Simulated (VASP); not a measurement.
Runs of VASP 6.6.1 on SiO2. The structure is that of space group P4_2/mnm (No. 136), or close to it. The cells are those of the table. 

```tsv
potentials or basis	cell	cutoff (eV)	smearing	gap on the mesh (eV)	pressure (GPa)	largest force (eV/Å)
VASP PAW LDA potentials, release 64 (Si, O_h)	a = 4.267, b = 4.267, c = 2.362 Å, 6 atoms	1340	gaussian 0.05 eV	(a)	39.4	0.01
VASP PAW LDA potentials, release 64 (Si, O_h)	a = 4.362, b = 4.362, c = 2.415 Å, 6 atoms	1340	gaussian 0.05 eV	5.89	(b)	0.87
VASP PAW LDA potentials, release 64 (Si, O)	a = 4.552, b = 4.552, c = 2.430 Å, 6 atoms	600	tetrahedron	4.32	-11.6	2.16
VASP PAW LDA potentials, release 64 (Si, O_h)	a = 3.911, b = 3.911, c = 3.005 Å, 6 atoms	1340	gaussian 0.05 eV	4.65	0.1	0.74
VASP PAW LDA potentials, release 64 (Si, O_h)	a = 4.355, b = 4.355, c = 2.500 Å, 6 atoms	1340	gaussian 0.05 eV	5.45	-2.3	0.96
VASP PAW LDA potentials, release 64 (Si, O_h)	a = 4.415, b = 4.415, c = 2.357 Å, 6 atoms	1340	gaussian 0.05 eV	(d)	(c)	1.13
VASP PAW LDA potentials, release 64 (Si, O_h)	a = 4.367, b = 4.367, c = 2.332 Å, 6 atoms	1340	gaussian 0.05 eV	6.21	29.5	0.68
VASP PAW LDA potentials, release 64 (Si, O_h)	a = 4.105, b = 4.105, c = 2.727 Å, 6 atoms	1340	gaussian 0.05 eV	5.69	-0.8	0.20
```

Alike in all rows: task single point; level LDA; no spin polarisation; k mesh 6 × 6 × 10.

Question: Estimate the missing entries.

Answer: (a) 7.01; (b) 12.0; (c) 16.6; (d) 5.70.

Caveats: forces of over 1 eV/Å act on the atoms, so gaps and moduli don't describe the material at rest (at least some runs); the stress differs along the axes, from 5 to 108 GPa (at least some runs); the stress differs along the axes, from -16 to 69 GPa (at least some runs); the stress differs along the axes, from -40 to 45 GPa (at least some runs); the stress differs along the axes, from -47 to 24 GPa (at least some runs); the stress differs along the axes, from -21 to 34 GPa (at least some runs); the stress differs along the axes, from -20 to 90 GPa (at least some runs).

A k mesh can miss the band edges.

Cost: 8 timed runs behind this (LDA single point; inputs of 6 atoms) took 42 s to 7.2 min of wall time each (median 3.2 min), on one MPI rank of various AMD EPYC and Intel Xeon processors. Launch command: `mpirun -np 1 vasp_std > vasp.out`. The hosts were shared with other jobs.
